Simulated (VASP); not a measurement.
**CrI3: single point with PBE+D3(BJ)**

The system is CrI3.

```
Cr I
1.0
     3.28564    1.89696    6.29317
    -3.28564    1.89696    6.29317
     0.00000   -3.79393    6.29317
Cr I
2 6
Direct
  0.16694 0.16694 0.16694
  0.83306 0.83306 0.83306
  0.76042 0.07726 0.41878
  0.41878 0.76042 0.07726
  0.07726 0.41878 0.76042
  0.58122 0.23958 0.92274
  0.92274 0.58122 0.23958
  0.23958 0.92274 0.58122
```

```json
{
 "Program": "VASP 6.6.1",
 "Task": "single point",
 "Functional": "PBE",
 "Dispersion": "D3(BJ)",
 "Potentials or basis": "VASP PAW PBE potentials, release 64 (Cr_pv, I)",
 "Cutoff": "520 eV",
 "k mesh": "6 × 6 × 6",
 "Occupations": "gaussian, width 0.05 eV",
 "Spin": "no spin polarisation"
}
```

The pressure is 0.2 GPa. The largest force is 0.007 eV/Å. The band gap on the k mesh is zero (bands 33 and 34 overlap by 0.21 eV). The dispersion energy per atom is -0.418 eV.

Forces on the atoms (eV/Å):
```
Cr   0.000  0.000  0.000
Cr   0.000  0.000  0.000
I    0.006 -0.001  0.004
I   -0.003  0.006  0.004
I   -0.004 -0.005  0.004
I    0.003 -0.006 -0.004
I    0.004  0.005 -0.004
I   -0.006  0.001 -0.004
```

Levels at points of the mesh, in eV from the Fermi level:
```csv
k point,band 29,band 30,band 31,band 32,band 33,band 34,band 35,band 36,band 37,band 38
"(0.00, 0.00, 0.00)",-0.65,-0.65,-0.25,-0.24,-0.17,-0.17,0.08,0.08,1.52,1.52
"(0.50, 0.00, 0.00)",-1.56,-1.22,-0.44,-0.39,-0.01,0.13,0.13,0.34,1.22,1.49
"(0.50, 0.50, 0.00)",-1.76,-1.22,-0.39,-0.21,-0.06,0.10,0.11,0.35,1.19,1.35
"(0.50, 0.50, 0.50)",-0.84,-0.84,-0.26,-0.18,-0.18,0.03,0.17,0.17,1.18,1.18
```

Run time: 17 min on 1 thread of Intel Xeon 8259CL, on a shared host, peak memory 0.57 GiB.

Caveat: spin-orbit coupling is left out, which moves the levels of the heavy elements; the run has no spin polarisation; semilocal functionals often make such compounds metallic where correlation or magnetic order opens a gap, which also shifts bond lengths. Spin polarisation is off, so any magnetic state and its effect on volume and gap are missing.
